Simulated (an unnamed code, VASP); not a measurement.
# Zr5F in VASP and in the unnamed code

```xyz
6
Lattice="3.1723 0.0000 0.0000 -1.5861 2.7473 0.0000 0.0000 0.0000 14.0790" Properties=species:S:1:pos:R:3 pbc="T T T"
Zr    1.5861    0.9158   12.2620
Zr    0.0000    1.8315    9.6883
Zr    1.5861    0.9158    7.0395
Zr    0.0000    1.8315    4.3908
Zr    1.5861    0.9158    1.8170
F     0.0000    1.8315    0.0000
```

Change from the starting cell: species swapped into the CeMg5 type (P-6m2, No. 187).

Alike in both runs: functional PBE; k mesh 6 × 6 × 2; occupations gaussian, width 0.1 eV; no spin polarisation.

The unnamed code relaxed the structure, and its values are those at the end. VASP's run is a single point on that final structure, the one shown.

```csv
,VASP,unnamed code
version,VASP 6.6.1,unnamed code
potentials or method,"VASP PAW PBE potentials, release 64 (Zr_sv, F)","scalar-relativistic, plane waves, PAW"
plane-wave cutoff (eV),600,420
valence electrons in the cell,67,67
```

|  | VASP | unnamed code | unnamed code less VASP |
| --- | --- | --- | --- |
| gap on the k mesh at the Fermi level (eV) | none | none | - |
| pressure (GPa) | 0.0 | 0.0 | +0.02 |
| rms of the force components (eV/Å) | 0.005 | 0.005 | 0.0000 |

A gap of «none» marks a metal or a gap that the smearing closes. With one functional, cell and mesh, what is left measures potentials, basis and numerics.

The k mesh is coarse, so the values compare programs but aren't converged.

Time and hardware:

- unnamed code: 25 s of wall time on 1 thread of an Intel Xeon at 2.7 GHz, started by `dft run input.yaml --threads 1 --pin off --max-ram 2560MiB --backend cpu --events-out ev --progress --plain --runs-dir out`.

Each time is that of a single run on a shared host, so it is rough. The unnamed code's time covers its whole relaxation, of 4 steps. The unnamed code was a development build. These times show the scale of the cost.
